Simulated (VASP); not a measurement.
Set up this calculation in VASP 6.6.1, as the native input.

- Task: single point
- Functional: PBE
- Dispersion: D3(BJ)
- Potentials or basis: VASP PAW PBE potentials, release 64 (P, N)
- Cutoff: 600 eV
- k mesh: 6 × 6 × 4
- Occupations: gaussian, width 0.1 eV
- Spin: no spin polarisation
- Dipole correction: no
- Further INCAR settings: ALGO = Normal; EDIFF = 1e-06; NBANDS = 12

The structure of PN lies in POSCAR:

```
PN
1.0
    2.7245132600      0.0000000000      0.0000000000
    0.0000000000      2.7245132600      0.0000000000
    0.0000000000      0.0000000000      3.8974249300
P N
1 1
Direct
    0.0000000000      0.0000000000      0.0000000000
    0.5000000000      0.5000000000      0.5000000000
```

The cell was generated, and may not be a known phase.

One way to write it, as run:

INCAR

```
PREC = Accurate
ENCUT = 600
EDIFF = 1E-6
ISMEAR = 0
SIGMA = 0.1
LREAL = False
LASPH = True
NELM = 120
ALGO = Normal
ISIF = 2
LWAVE = False
LCHARG = False
GGA = PE
IVDW = 12
NBANDS = 12
GGA_COMPAT = False
```

KPOINTS

```
regular mesh
0
Gamma
  6 6 4
```

Potentials or basis: VASP PAW PBE potentials, release 64 (P, N).

The run is started by

```sh
$ cat potpaw_PBE.64/P/POTCAR potpaw_PBE.64/N/POTCAR > POTCAR
$ mpirun -np 1 vasp_std > vasp.out
```

Results of the run:

| Quantity | Value |
| --- | --- |
| Pressure | -25.8 GPa |
| Band gap on the k mesh | zero (bands 5 and 6 overlap by 3.59 eV) |
| Dispersion energy per atom | -0.252 eV |

Caveat: the k points lie up to 0.40 Å⁻¹ apart, too coarse for converged energies and pressures of a metal.

Wall time 6.5 s on 1 thread of Intel Xeon 8259CL, with other jobs on the host, peak memory 0.16 GiB.
